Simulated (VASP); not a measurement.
A run of VASP 6.6.1 is set up as follows.

Contents of POSCAR:

```
GaN
1.0
    3.1170251443      0.0000000000      0.0000000000
   -1.5585125721      2.6994229592      0.0000000000
    0.0000000000      0.0000000000     24.6000000000
Ga N
1 1
Direct
    0.3333333333      0.6666666667      0.3333333333
    0.6666666667      0.3333333333      0.3333333333
```

INCAR.step1

```
SYSTEM = GaN
PREC = Accurate ; ENCUT = 580
ISMEAR = 0 ; SIGMA = 0.01
LREAL = .FALSE. ; LASPH = .TRUE.
NELM = 200 ; MAGMOM = 0 0 0 0 0 0
LSORBIT = .TRUE. ; GGA_COMPAT = .FALSE.
LDIPOL = .TRUE. ; IDIPOL = 3
DIPOL = 0.5 0.5 0.333 ; NBANDS = 30
GGA = PE ; ALGO = Normal
EDIFF = 1E-5 ; LWAVE = .TRUE.
LCHARG = .FALSE. ; NELMDL = -8
```

Contents of INCAR.step2:

```
SYSTEM = GaN
PREC = Accurate ; ENCUT = 580
EDIFF = 1E-6 ; ISMEAR = 0
SIGMA = 0.01 ; LREAL = .FALSE.
LASPH = .TRUE. ; NELM = 200
ALGO = Normal ; ISIF = 2
LWAVE = .FALSE. ; LCHARG = .FALSE.
MAGMOM = 0 0 0 0 0 0 ; LORBIT = 11
LSORBIT = .TRUE. ; GGA_COMPAT = .FALSE.
LORBMOM = .TRUE. ; LDIPOL = .TRUE.
IDIPOL = 3 ; DIPOL = 0.5 0.5 0.333
METAGGA = R2SCAN ; LMIXTAU = .TRUE.
NBANDS = 30 ; ISTART = 1
```

File KPOINTS:

```
regular mesh
0
G
  12 12 1
  0 0 0
```

Potentials or basis: VASP PAW PBE potentials, release 64 (Ga_d, N).

Run with:

```bash
$ cat potpaw_PBE.64/Ga_d/POTCAR potpaw_PBE.64/N/POTCAR > POTCAR
$ cp INCAR.step1 INCAR
$ mpirun -np 1 vasp_ncl > vasp.out
$ cp INCAR.step2 INCAR
$ mpirun -np 1 vasp_ncl > vasp.out
```

Predict the net moment.

0.00 μB per cell.

Moments on the atoms (μB; x, y, z):
```
Ga  0.00 0.00 0.00
N   0.00 0.00 0.00
```

Caveat: the cell differs from its parent crystal (strain -2.0%).

The r2SCAN single point with spin-orbit coupling behind this (2 atoms in its input) took 60 min (wall time) on one MPI rank of Intel Xeon Platinum 8259CL (Skylake/Cascade Lake). The host was shared with other jobs, which can slow a run.
